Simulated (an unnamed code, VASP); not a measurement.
## SnO2 in VASP and in the unnamed code

Contents of POSCAR:

```
SnO2
1.0
    3.0008566261      0.0000000000      0.0000000000
   -1.5004283130      2.6518551748      0.0000000000
    0.0000000000      0.0000000000     28.8864204808
Sn O
1 2
Direct
    0.3345361854      0.6690723708      0.3115650832
    0.6660652406      0.3321304813      0.3534883141
    0.6660652406      0.3321304813      0.2696418523
```

INCAR.step1

```
SYSTEM = SnO2
PREC = Accurate
ENCUT = 520
ISMEAR = 0
SIGMA = 0.01
LREAL = .FALSE.
LASPH = .TRUE.
NELM = 80
LDIPOL = .TRUE.
IDIPOL = 3
DIPOL = 0.5 0.5 0.312
NBANDS = 20
GGA = PE
ALGO = Normal
EDIFF = 1E-4
LWAVE = .TRUE.
LCHARG = .FALSE.
```

File INCAR.step2:

```
SYSTEM = SnO2
PREC = Accurate
ENCUT = 520
EDIFF = 1E-7
ISMEAR = 0
SIGMA = 0.01
LREAL = .FALSE.
LASPH = .TRUE.
NELM = 80
ALGO = Normal
ISIF = 2
LWAVE = .FALSE.
LCHARG = .TRUE.
LDIPOL = .TRUE.
IDIPOL = 3
DIPOL = 0.5 0.5 0.312
METAGGA = R2SCAN
LMIXTAU = .TRUE.
LELF = .TRUE.
LVHAR = .TRUE.
LVACPOTAV = .TRUE.
NBANDS = 20
ISTART = 1
```

File KPOINTS:

```
Automatic mesh
0
G
  12 12 1
  0 0 0
```

Input for the unnamed code:

```yaml
crystal:
  lattice:
    - [3.0008566261, 0.0, 0.0]
    - [-1.500428313, 2.6518551748, 0.0]
    - [0.0, 0.0, 28.8864204808]
  atoms:
    - { symbol: Sn, position: [0.3345361854, 0.6690723708, 0.3115650832] }
    - { symbol: O, position: [0.6660652406, 0.3321304813, 0.3534883141] }
    - { symbol: O, position: [0.6660652406, 0.3321304813, 0.2696418523] }
  periodic: [true, true, false]
kpoints:
  mp_grid: { grid: [12, 12, 1] }
  band_path:
    path:
      - [0.0, 0.0, 0.0]
      - [0.5, 0.0, 0.0]
      - [0.3333333333, 0.3333333333, 0.0]
      - [0.34375, 0.322917, 0.0]
    npoints: 1
hamiltonian:
  xc: r2scan
scf:
  occupations: { method: fixed }
  n_extra_bands: 4
output:
  forces: true
  stress: true
  eigenvalues: true
```

Change from the starting cell: uniaxial_x strain -2.0%.

Alike in both runs: task single point; functional r2SCAN; k mesh 12 × 12 × 1; no spin polarisation.

|  | VASP | unnamed code |
| --- | --- | --- |
| version | VASP 6.6.1 | unnamed code |
| potentials or method | VASP PAW PBE potentials, release 64 (Sn_d, O) | plane waves, PAW |
| plane-wave cutoff (eV) | 520 | 500 |
| occupations | gaussian, width 0.01 eV | fixed |
| valence electrons in the cell | 26 | 26 |

The unnamed code gave:

| Item | Value |
| --- | --- |
| gap on the k mesh at the Fermi level (eV) | 1.19 |
| rms of the force components (eV/Å) | 0.000 |

Question: Which values does VASP return?

Answer: gap on the k mesh at the Fermi level (eV): 1.17; rms of the force components (eV/Å): 0.055.

VASP's potentials were made for PBE, not for r2SCAN. Atom by atom the forces differ by 0.055 eV/Å (rms over components).

Time and hardware:

|  | VASP | unnamed code |
| --- | --- | --- |
| wall time | not given | 12 s |
| run on | 1 core | 4 threads |
| processor | Intel Xeon 8259CL | Arm Neoverse V2 |
| launch command | `mpirun -np 1 vasp_std > vasp.out` | `dft run input.yaml --threads 4 --pin off --max-ram 5529MiB --backend cpu --events-out ev --progress --plain --runs-dir out` |

Each run was timed once on a shared host, so it is rough. A run may also have computed things that aren't shown. The unnamed code was a development build.
